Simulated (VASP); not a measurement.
Here is a VASP 6.6.1 calculation.

The input INCAR:

```
PREC = Accurate ; ENCUT = 700
EDIFF = 1E-6 ; ISMEAR = 0
SIGMA = 0.1 ; LREAL = F
LASPH = T ; NELM = 120
ALGO = Normal ; ISIF = 2
LWAVE = F ; LCHARG = F
GGA = PE ; NBANDS = 47
GGA_COMPAT = F
```

File KPOINTS:

```
Automatic mesh
0
Gamma
  6 6 4
```

POSCAR

```
Sr4AuN3
1.0
    4.8280658141      0.0000000000      0.0000000000
    0.0000000000      4.8280658141      0.0000000000
    0.0000000000      0.0000000000      7.8346606661
Sr Au N
4 1 3
Direct
    0.5000000000      0.0000000000      0.1996059779
    0.0000000000      0.5000000000      0.8003940221
    0.0000000000      0.5000000000      0.1996059779
    0.5000000000      0.0000000000      0.8003940221
    0.5000000000      0.5000000000      0.5000000000
    0.5000000000      0.5000000000      0.7583021884
    0.5000000000      0.5000000000      0.2416978116
    0.0000000000      0.0000000000      0.0000000000
```

Potentials or basis: VASP PAW PBE potentials, release 64 (Sr_sv, Au_sv_GW, N).

The run is started by

```sh
$ cat potpaw_PBE.64/Sr_sv/POTCAR potpaw_PBE.64/Au_sv_GW/POTCAR potpaw_PBE.64/N/POTCAR > POTCAR
$ mpirun -np 1 vasp_std > vasp.out
```

(1) Estimate the largest force.

(2) Estimate the band gap on the k mesh.

(3) Predict the pressure.

Answers

(1) 0.010 eV/Å.

(2) zero (bands 37 and 38 overlap by 0.56 eV).

(3) 4.9 GPa.

Caveat: the cell stands under pressure; spin-orbit coupling is left out, which moves the levels of the heavy elements.

Cost: the PBE single point behind this (8 atoms in its input) took 5.3 min on one MPI rank of AMD EPYC 9R45 (Zen 5). The host was shared, so the time is rough.
